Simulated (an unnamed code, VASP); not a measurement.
**Na4H in VASP and in the unnamed code**

INCAR

```
ALGO = Normal ; DIPOL = 0.5 0.5 0.286
EDIFF = 1E-6 ; ENCUT = 400
GGA = PE ; GGA_COMPAT = F
IDIPOL = 3 ; ISIF = 2
ISMEAR = 0 ; LASPH = T
LCHARG = F ; LDIPOL = T
LREAL = F ; LWAVE = F
NBANDS = 40 ; NELM = 120
NELMDL = -8 ; PREC = Accurate
SIGMA = 0.1
```

File KPOINTS:

```
k-points
0
Gamma
  4 4 1
```

POSCAR

```
Na4H
1.0
    7.2665054626      0.0000000000      0.0000000000
   -2.4221684875      6.8509270508      0.0000000000
    0.0000000000      0.0000000000     20.9665384335
Na H
8 2
Direct
    0.2500000000      0.2500000000      0.1907801811
    0.2500000000      0.7500000000      0.1907801811
    0.7500000000      0.2500000000      0.1907801811
    0.7500000000      0.7500000000      0.1907801811
    0.0000000000      0.0000000000      0.3322693660
    0.0000000000      0.5000000000      0.3322693660
    0.5000000000      0.0000000000      0.3322693660
    0.5000000000      0.5000000000      0.3322693660
   -0.0156768280      0.3333333333      0.3842569654
    0.3490101613      0.3333333333      0.3842569654
```

Input for the unnamed code:

```yaml
crystal:
  lattice:
    - [7.2665054626, 0.0, 0.0]
    - [-2.4221684875, 6.8509270508, 0.0]
    - [0.0, 0.0, 20.9665384335]
  atoms:
    - { symbol: Na, position: [0.25, 0.25, 0.1907801811] }
    - { symbol: Na, position: [0.25, 0.75, 0.1907801811] }
    - { symbol: Na, position: [0.75, 0.25, 0.1907801811] }
    - { symbol: Na, position: [0.75, 0.75, 0.1907801811] }
    - { symbol: Na, position: [0.0, 0.0, 0.332269366] }
    - { symbol: Na, position: [0.0, 0.5, 0.332269366] }
    - { symbol: Na, position: [0.5, 0.0, 0.332269366] }
    - { symbol: Na, position: [0.5, 0.5, 0.332269366] }
    - { symbol: H, position: [-0.015676828, 0.3333333333, 0.3842569654] }
    - { symbol: H, position: [0.3490101613, 0.3333333333, 0.3842569654] }
basis:
  ecutwfc: 420
kpoints:
  mp_grid: { grid: [4, 4, 1] }
hamiltonian:
  xc: pbe
scf:
  occupations: { method: gaussian, width: 0.1 }
output:
  forces: true
  eigenvalues: true
efield:
  axis: 3
  dipole_correction: true
  ramp_width: 0.04
```

Alike in both runs: task single point; functional PBE; k mesh 4 × 4 × 1; occupations gaussian, width 0.1 eV; no spin polarisation.

|  | VASP | unnamed code |
| --- | --- | --- |
| version | VASP 6.6.1 | unnamed code |
| potentials or method | VASP PAW PBE potentials, release 64 (Na_pv, H) | scalar-relativistic, plane waves, PAW |
| plane-wave cutoff (eV) | 400 | 420 |
| valence electrons in the cell | 58 | 74 |

|  | VASP | unnamed code | unnamed code less VASP |
| --- | --- | --- | --- |
| gap on the k mesh at the Fermi level (eV) | none | none | - |
| rms of the force components (eV/Å) | 0.810 | 0.797 | -0.0131 |

Atom by atom the forces differ by 0.014 eV/Å (rms over components). A gap of «none» marks a metal or a gap that the smearing closes. VASP's potentials hold 58 valence electrons a cell and the unnamed code's 74, so a difference there can come from the potentials and not from the codes.

How long it took:

- unnamed code: 21 s of wall time on 1 thread of an AMD EPYC 7R43 (Zen 3), started by `dft run input.yaml --threads 1 --pin off --max-ram 3072MiB --backend cpu --events-out ev --progress --plain --runs-dir out`.

Each run was timed once on a host shared with other jobs, which can slow it. A run may also have computed things that aren't shown. The unnamed code was a development build.
